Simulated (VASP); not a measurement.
# AlCo (P4mm) in VASP: notebook, part 2 of 2

VASP 6.6.1. The steps go on from the part before.

## Step 3: Single point, PBEsol (the distance across one plane changed)

The input, INCAR:

```
SYSTEM = AlCo
PREC = Accurate
ENCUT = 520
EDIFF = 1E-7
ISMEAR = 0
SIGMA = 0.15
LREAL = .False.
LASPH = .True.
NELM = 60
ALGO = Fast
ISIF = 2
LWAVE = .False.
LCHARG = .True.
GGA = PS
LELF = .True.
LVHAR = .True.
NBANDS = 27
```

The input, KPOINTS:

```
Automatic mesh
0
Gamma
  21 21 7
  0 0 0
```

The input, POSCAR:

```
AlCo
1.0
    0.0000000000     -2.8225855369      0.0000000000
    0.0000000000      0.0000000000     -2.8225855369
   14.4677566106      0.0000000000      0.0000000000
Al Co
3 3
Direct
    1.0000000000      1.0000000000      0.1463114207
    1.0000000000      1.0000000000      0.3414063212
    1.0000000000      1.0000000000      0.5365012217
    0.5000000000      0.5000000000      0.0487639704
    0.5000000000      0.5000000000      0.2438588709
    0.5000000000      0.5000000000      0.4389537715
```

Potentials or basis: VASP PAW PBE potentials, release 64 (Al, Co).

On the command line:

```
cat potpaw_PBE.64/Al/POTCAR potpaw_PBE.64/Co/POTCAR > POTCAR
mpirun -np 1 vasp_std > vasp.out
```

OUTCAR:

```text
SYSTEM = AlCo
   PREC = Accurate
   ENCUT = 520
   EDIFF = 1E-7
   ISMEAR = 0
   LREAL = .False.
   LASPH = .True.
   NELM = 60
   ISIF = 2
   GGA = PS

 ion  position               nearest neighbor table
   1  0.000  0.000  0.146-   5 2.44   5 2.44   5 2.44   5 2.44   4 2.44   4 2.44   4 2.44   4 2.44
                             2 2.82
   2  0.000  0.000  0.341-   5 2.44   5 2.44   5 2.44   5 2.44   6 2.44   6 2.44   6 2.44   6 2.44
                             1 2.82   3 2.82
   3  0.000  0.000  0.537-   6 2.44   6 2.44   6 2.44   6 2.44   2 2.82
   4  0.500  0.500  0.049-   1 2.44   1 2.44   1 2.44   1 2.44   5 2.82
   5  0.500  0.500  0.244-   1 2.44   1 2.44   1 2.44   1 2.44   2 2.44   2 2.44   2 2.44   2 2.44
                             4 2.82   6 2.82
   6  0.500  0.500  0.439-   3 2.44   3 2.44   3 2.44   3 2.44   2 2.44   2 2.44   2 2.44   2 2.44
                             5 2.82

  LATTYP: Found a simple tetragonal cell.
 ALAT       =     2.8225855369
 C/A-ratio  =     5.1257106017

  Lattice vectors:

 A1 = (   0.0000000000,  -2.8225855369,   0.0000000000)
 A2 = (   0.0000000000,   0.0000000000,  -2.8225855369)
 A3 = (  14.4677566106,   0.0000000000,   0.0000000000)

Analysis of symmetry for initial positions (statically):
[... 187 lines left out ...]
 fundamental gap:      0.0020568458
 Fermi energy:         4.7113678976

 k-point     1 :       0.0000    0.0000    0.0000
  band No.  band energies     occupation
      1      -6.0425      2.00000
      2      -4.7486      2.00000
      3      -2.8579      2.00000
      4      -0.6578      2.00000
      5       1.1465      2.00000
      6       1.7278      2.00000
[... 709 lines left out ...]
     26      10.6323      0.00000
     27      11.9806      0.00000

 [... further k-points ...]

------------------------ aborting loop because EDIFF is reached ----------------------------------------

  FORCE on cell =-STRESS in cart. coord.  units (eV):
  Direction    XX          YY          ZZ          XY          YZ          ZX
  --------------------------------------------------------------------------------------
  -------------------------------------------------------------------------------------
  Total       -0.3917257     -3.3923442     -3.3923442      0.0000000     -0.0000000      0.0000000
  in kB       -5.4449921    -47.1536234    -47.1536234      0.0000000     -0.0000000      0.0000000
  external PRESSURE =     -33.2507463 kB  Pullay stress =       0.0000000 kB

 VOLUME and BASIS-vectors are now :
 -----------------------------------------------------------------------------
  energy-cutoff  :      520.00
  volume of cell :      115.26
      direct lattice vectors                 reciprocal lattice vectors
     0.000000000 -2.822585537  0.000000000     0.000000000 -0.354285100  0.000000000
     0.000000000  0.000000000 -2.822585537     0.000000000  0.000000000 -0.354285100
    14.467756611  0.000000000  0.000000000     0.069119216  0.000000000  0.000000000

 POSITION                                       TOTAL-FORCE (eV/Angst)
 -----------------------------------------------------------------------------------
      2.11680      0.00000      0.00000        -0.875591     -0.000000     -0.000000
      4.93938      0.00000      0.00000        -0.296537     -0.000000      0.000000
      7.76197      0.00000      0.00000        -0.274951     -0.000000     -0.000000
      0.70551     -1.41129     -1.41129         0.658007     -0.000000      0.000000
      3.52809     -1.41129     -1.41129         0.134535     -0.000000     -0.000000
      6.35068     -1.41129     -1.41129         0.654536      0.000000     -0.000000
 -----------------------------------------------------------------------------------
    total drift:                                0.000364     -0.000000      0.000000

  FREE ENERGIE OF THE ION-ELECTRON SYSTEM (eV)
  ---------------------------------------------------
  free  energy   TOTEN  =       -35.9019749832 eV

  energy  without entropy=      -35.8217298990  energy(sigma->0) =      -35.86185244
```

OSZICAR:

```text
N       E                     dE             d eps       ncg     rms          rms(c)
DAV:   1     0.220052871828E+03    0.22005E+03   -0.14964E+04 14256   0.131E+03
DAV:   2    -0.284186760829E+02   -0.24847E+03   -0.23601E+03 14367   0.293E+02
DAV:   3    -0.423443413866E+02   -0.13926E+02   -0.13469E+02 16582   0.948E+01
[... 17 lines left out ...]
RMM:  21    -0.359019915053E+02   -0.94294E-04   -0.16809E-04 17763   0.699E-02    0.842E-02
RMM:  22    -0.359019747537E+02    0.16752E-04   -0.49123E-05 17824   0.566E-02    0.250E-02
RMM:  23    -0.359019777812E+02   -0.30275E-05   -0.21326E-05 20505   0.236E-02    0.298E-02
RMM:  24    -0.359019749531E+02    0.28281E-05   -0.40773E-06 16521   0.134E-02    0.641E-03
RMM:  25    -0.359019750374E+02   -0.84317E-07   -0.12553E-06 15216   0.597E-03    0.608E-03
RMM:  26    -0.359019749832E+02    0.54255E-07   -0.28600E-07 11460   0.341E-03
   1 F= -.35901975E+02 E0= -.35861852E+02  d E =-.802451E-01
```

Run time: 10 min. Hardware: 1 thread of Intel Xeon 6975P-C (Granite Rapids), shared host; peak memory 0.75 GiB.

What came out:

- Free energy: -35.9020 eV
- Pressure: -3.3 GPa
- Largest force: 0.876 eV/Å
- Band gap on the k mesh: zero (bands 18 and 19 overlap by 0.76 eV)

Forces in eV/Å, atoms in the order of the input:
```
Al  -0.876  0.000  0.000
Al  -0.297  0.000  0.000
Al  -0.275  0.000  0.000
Co   0.658  0.000  0.000
Co   0.135  0.000  0.000
Co   0.655  0.000  0.000
```

Stress tensor (GPa, compression positive):
```
-0.54  0.00  0.00
 0.00 -4.72  0.00
 0.00  0.00 -4.72
```

Levels at points of the mesh, in eV from the Fermi level:
| k point | band 15 | band 16 | band 17 | band 18 | band 19 | band 20 | band 21 | band 22 |
| --- | --- | --- | --- | --- | --- | --- | --- | --- |
| (0.00, 0.00, 0.00) | -0.63 | -0.48 | -0.31 | -0.28 | -0.28 | 0.09 | 1.52 | 3.12 |

Caveat: the cell differs from its parent crystal (the distance across one plane changed); the cell stands under tension; the PAW data sets were made with another functional, which shifts forces and pressure a little; the run has no spin polarisation. Spin polarisation is off, so any magnetic state and its effect on volume and gap are missing.
